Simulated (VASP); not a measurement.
Input of a VASP 6.6.1 run:

File INCAR:

```
PREC = Accurate
ENCUT = 600
EDIFF = 1E-6
ISMEAR = 0
SIGMA = 0.1
LREAL = F
LASPH = T
NELM = 80
ALGO = Normal
ISIF = 3
LWAVE = F
LCHARG = F
GGA = PE
IBRION = 2
NSW = 90
EDIFFG = -0.04
```

Contents of KPOINTS:

```
regular mesh
0
Gamma
  6 6 4
```

The input POSCAR:

```
Zn2InO
1.0
    3.8323421200      0.0000000000      0.0000000000
   -1.9161710600      3.3189056300      0.0000000000
    0.0000000000      0.0000000000      4.8527617000
Zn In O
2 1 1
Direct
    0.0000000000      0.0000000000      0.2501881100
    0.0000000000      0.0000000000      0.7498118900
    0.6666666700      0.3333333300      0.5000000000
    0.3333333300      0.6666666700      0.0000000000
```

Potentials or basis: VASP PAW PBE potentials, release 64 (Zn, In_d, O).

The run is started by

```sh
$ cat potpaw_PBE.64/Zn/POTCAR potpaw_PBE.64/In_d/POTCAR potpaw_PBE.64/O/POTCAR > POTCAR
$ mpirun -np 1 vasp_std > vasp.out
```

Problem. What does it give for the relaxed cell?

Solution. a = 3.180 Å, b = 3.180 Å, c = 6.979 Å, α = 90.00°, β = 90.00°, γ = 120.00°.

Problem. Estimate the relaxed volume.

Solution. 15.29 Å³/atom.

Problem. What does it give for the space group after relaxing (to 0.1 Å)?

Solution. P-6m2 (No. 187).

Problem. Estimate the band gap on the k mesh.

Solution. Zero (an odd number of electrons rules out a gap without spin polarisation).

Forces in eV/Å, atoms in the order of the input:
```
Zn   0.000  0.000 -0.010
Zn   0.000  0.000  0.010
In   0.000  0.000  0.000
O    0.000  0.000  0.000
```

Caveat: a cell axis changed by over 15 % at a fixed basis, so the end point is rough; spin-orbit coupling is left out, which moves the levels of the heavy elements.

Time and hardware: the PBE cell relaxation behind this (4 atoms in its input) took 6.1 min of wall time on one MPI rank of Intel Xeon 6975P-C (Granite Rapids). The host was shared, so the time is rough.
